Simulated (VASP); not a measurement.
# Au (Cmcm) in VASP: further runs

Au is run at these levels: PBE; tasks: single point.

Everything below comes from runs of VASP 6.6.1. Logs are shortened: lines on timing, memory, paths and dates and some standing lists are left out, and cuts for length are marked.

### Step 1. The cell of the first run

The structure is orthorhombic, space group Cmcm (No. 63). Conventional cell: a = 2.823 Å, b = 5.112 Å, c = 4.893 Å, α = 90.00°, β = 90.00°, γ = 90.00°. Within 3.7 Å of Au (site symmetry m2m) lie 12 Au at 2.82 to 2.97 Å.

### Step 2. Single point, PBE

Contents of INCAR:

```
SYSTEM = Au
PREC = Accurate
ENCUT = 500
EDIFF = 1E-6
ISMEAR = 0
SIGMA = 0.15
LREAL = .False.
LASPH = .True.
NELM = 120
ALGO = Normal
ISIF = 2
LWAVE = .False.
LCHARG = .False.
GGA = PE
NBANDS = 18
GGA_COMPAT = .False.
```

Contents of KPOINTS:

```
regular mesh
0
Gamma
  20 20 10
  0 0 0
```

Contents of POSCAR:

```
Au
1.0
    1.4113099650     -2.5559330250      0.0000000000
    1.4113099650      2.5559330250      0.0000000000
    0.0000000000      0.0000000000      4.8931696100
Au
2
Direct
    0.6653279700      0.3346720300      0.2500000000
    0.3346720300      0.6653279700      0.7500000000
```

Potentials or basis: VASP PAW PBE potentials, release 64 (Au).

Run with:

```bash
> cat potpaw_PBE.64/Au/POTCAR > POTCAR
> mpirun -np 1 vasp_std > vasp.out
```

OUTCAR:

```text
SYSTEM = Au
   PREC = Accurate
   ENCUT = 500
   EDIFF = 1E-6
   ISMEAR = 0
   LREAL = .False.
   LASPH = .True.
   NELM = 120
   ISIF = 2
   GGA = PE

 ion  position               nearest neighbor table
   1  0.665  0.335  0.250-   2 2.95   2 2.95   2 2.95   2 2.95   2 2.97   2 2.97
   2  0.335  0.665  0.750-   1 2.95   1 2.95   1 2.95   1 2.95   1 2.97   1 2.97

  LATTYP: Found a base centered orthorhombic cell.
 ALAT       =     2.8226199300
 B/A-ratio  =     1.8110359088
 C/A-ratio  =     1.7335559627

  Lattice vectors:

 A1 = (   1.4113099650,  -2.5559330250,   0.0000000000)
 A2 = (   1.4113099650,   2.5559330250,   0.0000000000)
 A3 = (   0.0000000000,   0.0000000000,   4.8931696100)

Analysis of symmetry for initial positions (statically):
=====================================================================
 Subroutine PRICEL returns:
 Original cell was already a primitive cell.

 Routine SETGRP: Setting up the symmetry group for a
 base centered orthorhombic supercell.

 Subroutine GETGRP returns: Found  8 space group operations
 (whereof  4 operations were pure point group operations)
 out of a pool of  8 trial point group operations.

The static configuration has the point symmetry C_2h.
 The point group associated with its full space group is D_2h.

Analysis of symmetry for dynamics (positions and initial velocities):
=====================================================================
 Subroutine PRICEL returns:
 Original cell was already a primitive cell.

 Routine SETGRP: Setting up the symmetry group for a
 base centered orthorhombic supercell.

 Subroutine GETGRP returns: Found  8 space group operations
 (whereof  4 operations were pure point group operations)
 out of a pool of  8 trial point group operations.

The dynamic configuration has the point symmetry C_2h.
 The point group associated with its full space group is D_2h.

 Subroutine INISYM returns: Found  8 space group operations
 (whereof  4 operations are pure point group operations),
 and found     1 'primitive' translations

----------------------------------------------------------------------------------------

                                     Primitive cell

  volume of cell :      35.3014

  direct lattice vectors                    reciprocal lattice vectors
     1.411309965 -2.555933025  0.000000000     0.354280783 -0.195623279  0.000000000
     1.411309965  2.555933025  0.000000000     0.354280783  0.195623279  0.000000000
     0.000000000  0.000000000  4.893169610     0.000000000  0.000000000  0.204366511

  length of vectors
     2.919689957  2.919689957  4.893169610     0.404701545  0.404701545  0.204366511

  position of ions in fractional coordinates (direct lattice)
     0.665327970  0.334672030  0.250000000
     0.334672030  0.665327970  0.750000000

  ion indices of the primitive-cell ions
   primitive index   ion index
                 1           1
                 2           2

----------------------------------------------------------------------------------------

 KPOINTS: regular mesh

Automatic generation of k-mesh.
 Grid dimensions read from file:
 generate k-points for:   20   20   10

 Generating k-lattice:

  Cartesian coordinates                     Fractional coordinates (reciprocal lattice)
     0.017714039 -0.009781164  0.000000000     0.050000000  0.000000000  0.000000000
     0.017714039  0.009781164  0.000000000     0.000000000  0.050000000  0.000000000
     0.000000000  0.000000000  0.020436651     0.000000000  0.000000000  0.100000000

  Length of vectors
     0.020235077  0.020235077  0.020436651

  Shift w.r.t. Gamma in fractional coordinates (k-lattice)
     0.000000000  0.000000000  0.000000000

 Subroutine IBZKPT returns following result:
 ===========================================

 Found    666 irreducible k-points:

 Following reciprocal coordinates:
            Coordinates               Weight
  0.000000  0.000000  0.000000      1.000000
  0.050000 -0.000000  0.000000      4.000000
  0.100000 -0.000000  0.000000      4.000000
  0.150000  0.000000  0.000000      4.000000
  0.200000 -0.000000  0.000000      4.000000
  0.250000  0.000000  0.000000      4.000000
[... 16 lines left out ...]
 -0.400000  0.050000  0.000000      4.000000
 -0.350000  0.050000  0.000000      4.000000
 [... further k-points ...]
   k-points           NKPTS =    666   k-points in BZ     NKDIM =    666   number of bands    NBANDS=     18
   number of dos      NEDOS =    301   number of ions     NIONS =      2
   total plane-waves  NPLWV =  20736
   dimension x,y,z NGX =    24 NGY =   24 NGZ =   36
   dimension x,y,z NGXF=    48 NGYF=   48 NGZF=   72
   ions per type =               2
   NGX,Y,Z   is equivalent  to a cutoff of  13.67, 13.67, 12.23 a.u.
   NGXF,Y,Z  is equivalent  to a cutoff of  27.33, 27.33, 24.46 a.u.
 SYSTEM =  Au
   PREC   = accura    normal or accurate (medium, high low for compatibility)
   ISTART =      0    job   : 0-new  1-cont  2-samecut
   ICHARG =      2    charge: 1-file 2-atom 10-const
   ISPIN  =      1    spin polarized calculation?
   LNONCOLLINEAR =      F non collinear calculations
   LSORBIT =      F    spin-orbit coupling
   LASPH  =      T    aspherical Exc in radial PAW
   ENCUT  =  500.0 eV  36.75 Ry    6.06 a.u.   5.32  5.32  8.92*2*pi/ulx,y,z
   NELM   =    120;   NELMIN=  2; NELMDL= -5     # of ELM steps
   EDIFF  = 0.1E-05   stopping-criterion for ELM
   LREAL  =      F    real-space projection
   EDIFFG = 0.1E-04   stopping-criterion for IOM
   NSW    =      0    number of steps for IOM
   IBRION =     -1    ionic relax: 0-MD 1-quasi-New 2-CG
   NFREE  =      0    steps in history (QN), initial steepest desc. (CG)
   ISIF   =      2    stress and relaxation
   ISYM   =      2    0-nonsym 1-usesym 2-fastsym
   POTIM  = 0.5000    time-step for ionic-motion
   TEBEG  =    0.0;   TEEND  =   0.0 temperature during run
   PSTRESS=    0.0 pullay stress
   NELECT =      22.0000    total number of electrons
   NUPDOWN=      -1.0000    fix difference up-down
   EMIN   =  10.00;   EMAX   =-10.00  energy-range for DOS
   EFERMI =   0.00;   METHOD = LEGACY
   ISMEAR =     0;   SIGMA  =   0.15  broadening in eV -4-tet -1-fermi 0-gaus
   EFERMI_NEDOS =   21; number of points for ismear=-14 and -15
   IALGO  =     38    algorithm
   IMIX   =      4    mixing-type and parameters
     AMIX     =   0.40;   BMIX     =  1.00
     AMIX_MAG =   1.60;   BMIX_MAG =  1.00
  volume/ion in A,a.u.               =      17.65       119.11
  Fermi-wavevector in a.u.,A,eV,Ry     =   1.398358  2.642513 26.604898  1.955405
  Thomas-Fermi vector in A             =   2.521524
   LORBIT       =      0    0 simple, 1 ext, 2 COOP (PROOUT), +10 PAW based schemes
   GGA     = PE    functional components
   LHFCALC =     F    Hartree Fock is set to
   AEXX    =    0.0000 exact exchange contribution
   IVDW    =     0    specifies the selected vdW correction
   LEPSILON=     F    determine dielectric tensor
   LRPA    =     F    only Hartree local field effects (RPA)
 non-spin polarized calculation
 Gauss-broadening in eV      SIGMA  =   0.15
  energy-cutoff  :      500.00
  volume of cell :       35.30
 maximum number of plane-waves:       912
 NGX is ok and might be reduce to    24

 number of electron      21.9999996 magnetization

 Free energy of the ion-electron system (eV)
  ---------------------------------------------------
  ext. energy  EPLUGINS =         0.00000000
  ---------------------------------------------------
  free energy    TOTEN  =        -6.41867710 eV

  energy without entropy =       -6.41212087  energy(sigma->0) =       -6.41539898

 E-fermi :   8.8787     XC(G=0): -12.5048

 val. band max:        8.8773168699   @ k =   0.5000   0.4500   0.1000
 cond. band min:       8.8854314131   @ k =   0.5000   0.5000   0.2000
 fundamental gap:      0.0081145433
 Fermi energy:         8.8787339676

 k-point     1 :       0.0000    0.0000    0.0000
  band No.  band energies     occupation
      1      -0.5933      2.00000
      2       1.7761      2.00000
      3       4.1419      2.00000
      4       4.1987      2.00000
      5       4.5319      2.00000
      6       4.7747      2.00000
[... 10 lines left out ...]
     17      26.8108      0.00000
     18      27.7453      0.00000

 k-point     2 :       0.0500   -0.0000    0.0000
  band No.  band energies     occupation
      1      -0.5128      2.00000
      2       1.8449      2.00000
      3       4.1274      2.00000
      4       4.2654      2.00000
      5       4.5582      2.00000
      6       4.7732      2.00000
[... 10 lines left out ...]
     17      26.4286      0.00000
     18      27.1422      0.00000

 k-point     3 :       0.1000   -0.0000    0.0000
  band No.  band energies     occupation
      1      -0.2753      2.00000
      2       2.0419      2.00000
      3       4.0961      2.00000
      4       4.4230      2.00000
      5       4.6088      2.00000
      6       4.7952      2.00000
[... 10 lines left out ...]
     17      25.7717      0.00000
     18      26.6949      0.00000

 k-point     4 :       0.1500    0.0000    0.0000
  band No.  band energies     occupation
      1       0.1055      2.00000
      2       2.3323      2.00000
      3       4.0228      2.00000
      4       4.5578      2.00000
      5       4.6762      2.00000
      6       4.8344      2.00000
[... 375 lines left out ...]
      4       4.4745      2.00000
      5       4.7160      2.00000
      6       4.8300      2.00000
[... 10 lines left out ...]
     17      21.1471      0.00000
     18      23.6404      0.00000

 k-point    23 :      -0.4000    0.0500    0.0000
  band No.  band energies     occupation
      1       2.2338      2.00000
      2       2.5964      2.00000
      3       3.1078      2.00000
      4       4.5569      2.00000
      5       4.5685      2.00000
      6       4.7981      2.00000
[... 10 lines left out ...]
     17      21.9602      0.00000
     18      24.0622      0.00000

 k-point    24 :      -0.3500    0.0500    0.0000
  band No.  band energies     occupation
      1       1.9414      2.00000
      2       2.7298      2.00000
      3       3.3692      2.00000
      4       4.2982      2.00000
      5       4.5983      2.00000
      6       4.6526      2.00000
[... 10 lines left out ...]
     17      22.8554      0.00000
     18      24.6857      0.00000

 [... further k-points ...]

------------------------ aborting loop because EDIFF is reached ----------------------------------------

  FORCE on cell =-STRESS in cart. coord.  units (eV):
  Direction    XX          YY          ZZ          XY          YZ          ZX
  --------------------------------------------------------------------------------------
  -------------------------------------------------------------------------------------
  Total        1.0129458      0.5145966      0.4010616      0.0000000      0.0000000      0.0000000
  in kB       45.9731902     23.3552967     18.2024371      0.0000000      0.0000000      0.0000000
  external PRESSURE =      29.1769747 kB  Pullay stress =       0.0000000 kB

 VOLUME and BASIS-vectors are now :
 -----------------------------------------------------------------------------
  energy-cutoff  :      500.00
  volume of cell :       35.30
      direct lattice vectors                 reciprocal lattice vectors
     1.411309965 -2.555933025  0.000000000     0.354280783 -0.195623279  0.000000000
     1.411309965  2.555933025  0.000000000     0.354280783  0.195623279  0.000000000
     0.000000000  0.000000000  4.893169610     0.000000000  0.000000000  0.204366511

 POSITION                                       TOTAL-FORCE (eV/Angst)
 -----------------------------------------------------------------------------------
      1.41131     -0.84513      1.22329         0.000000      0.018069      0.000000
      1.41131      0.84513      3.66988         0.000000     -0.018069     -0.000000
 -----------------------------------------------------------------------------------
    total drift:                                0.000000      0.000000     -0.000000

  FREE ENERGIE OF THE ION-ELECTRON SYSTEM (eV)
  ---------------------------------------------------
  free  energy   TOTEN  =        -6.4186771016 eV

  energy  without entropy=       -6.4121208655  energy(sigma->0) =       -6.41539898
```

Wall time 6.9 min (1 thread of Oxide Virtual Turin-like, shared host); peak memory 0.38 GiB.

Results:

```
Free energy            : -6.4187 eV
Pressure               : 2.9 GPa
Largest force          : 0.018 eV/Å
Band gap on the k mesh : zero (bands 11 and 12 overlap by 6.47 eV)
```

Forces in eV/Å, atoms in the order of the input:
```
Au   0.000  0.018  0.000
Au   0.000 -0.018  0.000
```

Stress tensor (GPa, compression positive):
```
4.60 0.00 0.00
0.00 2.34 0.00
0.00 0.00 1.82
```

Levels at points of the mesh, in eV from the Fermi level:
```
           k point  band 8  band 9  band 10  band 11  band 12  band 13  band 14  band 15
(0.00, 0.00, 0.00)   -3.48   -3.31    -2.19    -2.12    -1.02     2.41    14.57    15.53
(0.50, 0.00, 0.00)   -1.99   -1.80    -1.65     0.52     1.75     5.77     7.25     7.27
(0.50, 0.50, 0.00)   -1.90   -1.88    -1.71     0.23     1.27     5.38     6.78     6.92
(0.00, 0.00, 0.50)   -4.16   -2.65    -2.65    -2.51    -2.51    10.21    10.21    14.89
(0.50, 0.00, 0.50)   -2.37   -1.69    -1.69     0.69     0.69     4.04     4.04    13.08
(0.50, 0.50, 0.50)   -2.36   -1.78    -1.78     0.32     0.32     3.48     3.48    12.66
```

Caveat: spin-orbit coupling is left out, which moves the levels of the heavy elements.

[end of part 1 of 2]
